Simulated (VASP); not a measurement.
# Li3H2 (Pm-3m) in VASP: notebook, part 2 of 2

VASP 6.6.1. The steps go on from the part before.

**3. Relaxation of cell and atoms, PBE**

This run uses another cell than the first one, of 10.98 Å³/atom.

Contents of INCAR:

```
SYSTEM = Li3H2
  PREC = Accurate
  ENCUT = 750
  EDIFF = 1E-7
  ISMEAR = 0
  SIGMA = 0.1
  LREAL = .FALSE.
  LASPH = .TRUE.
  NELM = 120
  ALGO = Normal
  ISIF = 3
  LWAVE = .FALSE.
  LCHARG = .FALSE.
  GGA = PE
  IBRION = 2
  NSW = 100
  EDIFFG = -0.01
  GGA_COMPAT = .FALSE.
  NELMIN = 4
```

Contents of KPOINTS:

```
Automatic mesh
0
G
  10 10 10
  0 0 0
```

Contents of POSCAR:

```
Li3H2
1.0
    3.8010460301      0.0000000000      0.0000000000
    0.0000000000      3.8010460301      0.0000000000
    0.0000000000      0.0000000000      3.8010460301
Li H
3 2
Direct
    0.5000000000      0.0000000000      0.0000000000
    0.0000000000      0.5000000000      0.0000000000
    0.0000000000      0.0000000000      0.5000000000
    0.5000000000      0.5000000000      0.5000000000
    0.0000000000      0.0000000000      0.0000000000
```

Potentials or basis: VASP PAW PBE potentials, release 64 (Li_sv, H).

Launch:

```bash
cat potpaw_PBE.64/Li_sv/POTCAR potpaw_PBE.64/H/POTCAR > POTCAR
mpirun -np 1 vasp_std > vasp.out
```

OUTCAR:

```text
SYSTEM = Li3H2
   PREC = Accurate
   ENCUT = 750
   EDIFF = 1E-7
   ISMEAR = 0
   LREAL = .FALSE.
   LASPH = .TRUE.
   NELM = 120
   ISIF = 3
   GGA = PE
   IBRION = 2
   NSW = 100
   EDIFFG = -0.01
   NELMIN = 4

 ion  position               nearest neighbor table
   1  0.500  0.000  0.000-
   2  0.000  0.500  0.000-
   3  0.000  0.000  0.500-
[... 494 lines left out ...]
  Direction    XX          YY          ZZ          XY          YZ          ZX
  --------------------------------------------------------------------------------------
  -------------------------------------------------------------------------------------
  Total        0.0032086      0.0032086      0.0032086      0.0000000      0.0000000      0.0000000
  in kB        0.0936097      0.0936097      0.0936097      0.0000000      0.0000000      0.0000000
  external PRESSURE =       0.0936097 kB  Pullay stress =       0.0000000 kB

 VOLUME and BASIS-vectors are now :
 -----------------------------------------------------------------------------
  energy-cutoff  :      750.00
  volume of cell :       54.92
      direct lattice vectors                 reciprocal lattice vectors
     3.801046030  0.000000000  0.000000000     0.263085475  0.000000000  0.000000000
     0.000000000  3.801046030  0.000000000     0.000000000  0.263085475  0.000000000
     0.000000000  0.000000000  3.801046030     0.000000000  0.000000000  0.263085475

 POSITION                                       TOTAL-FORCE (eV/Angst)
 -----------------------------------------------------------------------------------
      1.90052      0.00000      0.00000         0.000000      0.000000      0.000000
      0.00000      1.90052      0.00000         0.000000      0.000000      0.000000
      0.00000      0.00000      1.90052         0.000000      0.000000      0.000000
      1.90052      1.90052      1.90052         0.000000      0.000000      0.000000
      0.00000      0.00000      0.00000         0.000000      0.000000      0.000000
 -----------------------------------------------------------------------------------
    total drift:                                0.000000      0.000000     -0.000000

  FREE ENERGIE OF THE ION-ELECTRON SYSTEM (eV)
  ---------------------------------------------------
  free  energy   TOTEN  =       -12.1764832206 eV

  energy  without entropy=      -12.1646917440  energy(sigma->0) =      -12.17058748

 reached required accuracy - stopping structural energy minimisation
```

OSZICAR:

```text
N       E                     dE             d eps       ncg     rms          rms(c)
DAV:   1     0.185476236791E+02    0.18548E+02   -0.61488E+03  1008   0.141E+03
DAV:   2    -0.604546286606E+01   -0.24593E+02   -0.24211E+02  1178   0.178E+02
DAV:   3    -0.124792393644E+02   -0.64338E+01   -0.63213E+01  1885   0.654E+01
DAV:   4    -0.127667152703E+02   -0.28748E+00   -0.28707E+00  1253   0.174E+01
DAV:   5    -0.127774784751E+02   -0.10763E-01   -0.10758E-01  1529   0.265E+00    0.361E+00
DAV:   6    -0.123156337661E+02    0.46184E+00   -0.42720E-01  1053   0.308E+00    0.172E+00
DAV:   7    -0.121697172358E+02    0.14592E+00   -0.54909E-01  1101   0.346E+00    0.385E-01
DAV:   8    -0.121772608827E+02   -0.75436E-02   -0.51569E-02  1305   0.148E+00    0.154E-01
DAV:   9    -0.121764706812E+02    0.79020E-03   -0.42157E-03  1176   0.354E-01    0.638E-02
DAV:  10    -0.121764935522E+02   -0.22871E-04   -0.49690E-04  1428   0.130E-01    0.167E-02
DAV:  11    -0.121764836763E+02    0.98759E-05   -0.30047E-05  1160   0.382E-02    0.421E-03
DAV:  12    -0.121764833459E+02    0.33042E-06   -0.45949E-06  1249   0.131E-02    0.769E-04
DAV:  13    -0.121764830931E+02    0.25278E-06   -0.34874E-07  1135   0.390E-03    0.670E-04
DAV:  14    -0.121764832351E+02   -0.14199E-06   -0.16681E-08   586   0.119E-03    0.146E-04
DAV:  15    -0.121764832206E+02    0.14494E-07   -0.44639E-09   573   0.671E-04
   1 F= -.12176483E+02 E0= -.12170587E+02  d E =-.121765E+02
```

It took 33 s on 1 thread of Intel Xeon 8481C, shared host; peak memory 0.21 GiB.

What came out:

```yaml
Free_energy: -12.1765 eV
Pressure_after_relaxing: 0.0 GPa
Band_gap_on_the_k_mesh: zero (an odd number of electrons rules out a gap without spin polarisation)
```

Final structure:
```
Li H
1.0
     3.80105    0.00000    0.00000
     0.00000    3.80105    0.00000
     0.00000    0.00000    3.80105
Li H
3 2
Cartesian
  1.9005 0.0000 0.0000
  0.0000 1.9005 0.0000
  0.0000 0.0000 1.9005
  1.9005 1.9005 1.9005
  0.0000 0.0000 0.0000
```

Levels at points of the mesh, in eV from the Fermi level:
```tsv
k point	band 3	band 4	band 5	band 6	band 7	band 8
(0.00, 0.00, 0.00)	-47.56	-7.45	-3.17	1.31	1.31	1.31
(0.50, 0.00, 0.00)	-47.56	-6.42	-5.31	2.33	3.09	3.09
(0.50, 0.50, 0.00)	-47.59	-6.33	-4.37	-0.61	-0.61	3.96
(0.50, 0.50, 0.50)	-47.59	-6.42	-3.17	0.02	0.02	0.02
```

Caveat: the relaxation stopped at its first step, so nothing moved.

**4. Single point, PBE**

This run uses another cell than the first one, of 10.32 Å³/atom.

Contents of INCAR:

```
SYSTEM = Li3H2
PREC = Accurate
ENCUT = 750
EDIFF = 1E-6
ISMEAR = 0
SIGMA = 0.1
LREAL = .False.
LASPH = .True.
NELM = 120
ALGO = Normal
ISIF = 2
LWAVE = .False.
LCHARG = .False.
GGA = PE
NBANDS = 14
GGA_COMPAT = .False.
```

Contents of KPOINTS:

```
regular mesh
0
Gamma
  6 6 6
  0 0 0
```

POSCAR: that of step 3 with these lines changed.

```diff
@@ -2,5 +2,5 @@
 1.0
-    3.8010460301      0.0000000000      0.0000000000
-    0.0000000000      3.8010460301      0.0000000000
-    0.0000000000      0.0000000000      3.8010460301
+    3.7232906000      0.0000000000      0.0000000000
+    0.0000000000      3.7232906000      0.0000000000
+    0.0000000000      0.0000000000      3.7232906000
 Li H
```

Launch:

```bash
cat potpaw_PBE.64/Li_sv/POTCAR potpaw_PBE.64/H/POTCAR > POTCAR
mpirun -np 1 vasp_std > vasp.out
```

Run time: 22 s. Hardware: 1 thread of Intel Xeon 8481C, shared host; peak memory 0.2 GiB.

The run converged. Its results:

* Free energy: -12.1791 eV
* Pressure: 1.6 GPa
* Band gap on the k mesh: zero (an odd number of electrons rules out a gap without spin polarisation)

Levels at points of the mesh, in eV from the Fermi level:
```
           k point  band 3  band 4  band 5  band 6  band 7  band 8
(0.00, 0.00, 0.00)  -47.46   -7.61   -3.17    1.38    1.38    1.38
(0.50, 0.00, 0.00)  -47.46   -6.51   -5.48    2.51    3.24    3.24
(0.50, 0.50, 0.00)  -47.49   -6.43   -4.51   -0.57   -0.57    4.21
(0.50, 0.50, 0.50)  -47.49   -6.55   -3.23    0.01    0.01    0.01
```

**5. Overview**

```csv
task,cell,k mesh,gap on the mesh (eV),pressure (GPa)
single point,"a = 3.809 Å, 5 atoms",10 × 10 × 10,none,-0.1
relaxation of cell and atoms,"relaxed from a = 3.801 Å, 5 atoms",10 × 10 × 10,none,0.0
single point,"a = 3.723 Å, 5 atoms",6 × 6 × 6,none,1.6
```

Alike in all rows: level PBE; potentials or basis VASP PAW PBE potentials, release 64 (Li_sv, H); no spin polarisation; cutoff (eV) 750; smearing gaussian 0.1 eV.

Caveats: the relaxation stopped at its first step, so nothing moved (at least some runs).

Total energies depend on the potentials used, so only differences within one code and one set of settings carry meaning.
